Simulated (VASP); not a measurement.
Write the native input for VASP 6.6.1 that does the following.

```yaml
Task: single point
Functional: PBE
Potentials_or_basis: VASP PAW PBE potentials, release 64 (Pd)
Cutoff: 520 eV
k_mesh: 18 × 18 × 13
Occupations: fermi-dirac, width 0.05 eV
Spin: collinear spin
Starting_moments: "[0.5, -0.5] μB"
Dipole_correction: no
Further_INCAR_settings: ALGO = Normal; EDIFF = 1e-06; NBANDS = 21
```

The structure of Pd lies in POSCAR:

```
Pd
1.0
    2.7920507358      0.0000000000      0.0000000000
    0.0000000000      2.7920507358      0.0000000000
    0.0000000000      0.0000000000      3.9345298848
Pd
2
Direct
    1.0000000000      1.0000000000      0.0000000000
    0.5000000000      0.5000000000      0.5000000000
```

These files were run (other wordings do the same):

INCAR

```
  PREC = Accurate
  ENCUT = 520
  EDIFF = 1E-6
  ISMEAR = -1
  SIGMA = 0.05
  LREAL = F
  LASPH = T
  NELM = 150
  ALGO = Normal
  ISIF = 2
  LWAVE = F
  LCHARG = F
  ISPIN = 2
  MAGMOM = 0.5 -0.5
  LORBIT = 11
  LMAXMIX = 4
  GGA = PE
  NBANDS = 21
```

KPOINTS

```
regular mesh
0
Gamma
  18 18 13
```

Potentials or basis: VASP PAW PBE potentials, release 64 (Pd).

Run with:

```bash
$ cat potpaw_PBE.64/Pd/POTCAR > POTCAR
$ mpirun -np 1 vasp_std > vasp.out
```

It gave:

The pressure is -0.4 GPa and the band gap on the k mesh is zero (filled and empty bands overlap). The net moment is 0.00 μB per cell. The valence electrons inside the program's atomic spheres are Pd 9.36.

It took 3.3 min on 1 thread of AMD EPYC 9R45 (Zen 5), with other jobs on the host, peak memory 0.39 GiB.
